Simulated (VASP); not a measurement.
The system is Mg7Se.

```
Mg Se
1.0
     6.43046    0.00000    0.00000
    -3.21523    5.56894    0.00000
     0.00000    0.00000    5.19972
Mg Se
7 1
Direct
  0.16592 0.33185 0.00000
  0.16592 0.83408 0.00000
  0.66815 0.83408 0.00000
  0.98963 0.49482 0.50000
  0.50518 0.49482 0.50000
  0.50518 0.01037 0.50000
  0.00000 0.00000 0.50000
  0.66667 0.33333 0.00000
```

The cell was generated, and may not be a known phase.

| Quantity | Value |
| --- | --- |
| Program | VASP 6.6.1 |
| Task | relaxation of cell and atoms |
| Functional | PBE |
| Potentials or basis | VASP PAW PBE potentials, release 64 (Mg, Se) |
| Cutoff | 600 eV |
| k mesh | 3 × 3 × 3 |
| Occupations | gaussian, width 0.2 eV |
| Spin | no spin polarisation |

At the start: pressure -1.5 GPa; volume 23.28 Å³/atom.

Q: How do energy, volume and symmetry change on relaxing?

A: Over 6 steps the energy falls by 31.0 meV/atom and the volume is 22.32 Å³/atom (-4.1 %); space group P-6m2 (No. 187, to 0.1 Å) before and after.

The path:
| step | energy change (eV) | largest force (eV/Å) | pressure (GPa) | volume (Å³) |
| --- | --- | --- | --- | --- |
| 1 | 0.0000 | 0.2280 | -1.46 | 186.21 |
| 2 | -0.1285 | 0.2113 | -0.38 | 180.49 |
| 3 | -0.1918 | 0.1575 | 1.08 | 174.37 |
| 4 | -0.1927 | 0.1445 | 1.38 | 173.26 |
| 5 | -0.2413 | 0.0273 | 0.76 | 176.41 |
| 6 | -0.2482 | 0.0510 | 0.41 | 178.53 |

Final structure:
```xyz
8
Lattice="6.1001 0.0000 0.0000 -3.0501 5.2829 0.0000 0.0000 0.0000 5.5401" Properties=species:S:1:pos:R:3 pbc="T T T"
Mg    0.0000    1.7415    0.0000
Mg   -1.5419    4.4121    0.0000
Mg    1.5419    4.4121    0.0000
Mg    4.5693    2.6381    2.7700
Mg    1.5308    2.6381    2.7700
Mg    3.0501    0.0067    2.7700
Mg    6.1001    0.0000    2.7700
Se    3.0501    1.7610    0.0000
```

Caveat: the k points lie up to 0.40 Å⁻¹ apart in the final cell, too coarse for converged energies and pressures of a metal; the relaxation stopped at a loose force limit of 0.08 eV/Å, so its end isn't a converged minimum.

Cost: the PBE cell relaxation behind this (8 atoms in its input) took 5.1 min of wall time on one MPI rank of Intel Xeon 8481C. The command was `mpirun -np 1 vasp_std > vasp.out`. The host was shared with other jobs, which can slow a run.
